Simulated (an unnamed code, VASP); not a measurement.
# Ti: VASP beside the unnamed code

INCAR

```
SYSTEM = Ti
PREC = Accurate
ENCUT = 520
EDIFF = 1E-7
ISMEAR = -1
SIGMA = 0.1
LREAL = .FALSE.
LASPH = .TRUE.
NELM = 80
ALGO = Normal
ISIF = 2
LWAVE = .FALSE.
LCHARG = .FALSE.
NBANDS = 12
```

Contents of KPOINTS:

```
regular mesh
0
G
  14 14 14
  0 0 0
```

The input POSCAR:

```
Ti
1.0
    2.6227401023      0.0000000000      0.0000000000
    0.0000000000      2.6227401023      0.0000000000
    0.0000000000      0.0000000000      2.6227401023
Ti
1
Direct
    0.0000000000      0.0000000000      0.0000000000
```

Input for the unnamed code:

```yaml
crystal:
  lattice:
    - [2.6227401023, 0.0, 0.0]
    - [0.0, 2.6227401023, 0.0]
    - [0.0, 0.0, 2.6227401023]
  atoms:
    - { symbol: Ti, position: [0.0, 0.0, 0.0] }
hamiltonian:
  xc: lda
  pseudopotentials:
    kind: paw
    paw:
      Ti: "pseudopotentials/Ti.paw"
basis:
  ecutwfc: 420
  fft_grid_basis: typed
kpoints:
  mp_grid: { grid: [14, 14, 14], shift: [0, 0, 0] }
magnetization:
  spin_polarized: false
scf:
  occupations: { method: fermi_dirac, width: 0.1 }
  lower_state_search: "off"
output:
  stress: true
```

Alike in both runs: task single point; functional LDA; k mesh 14 × 14 × 14; occupations fermi-dirac, width 0.1 eV; no spin polarisation.

```csv
,VASP,unnamed code
version,VASP 6.6.1,unnamed code
potentials or method,"VASP PAW LDA potentials, release 64 (Ti_sv), cutoff 520 eV","plane waves (420 eV) with PAW, scalar-relativistic"
valence electrons in the cell,12,12
```

|  | VASP | unnamed code | unnamed code less VASP |
| --- | --- | --- | --- |
| pressure (GPa) | -6.3 | -6.3 | +0.02 |

LDA's correlation is that of Perdew and Zunger in VASP and of Perdew and Wang (1992) in the unnamed code.
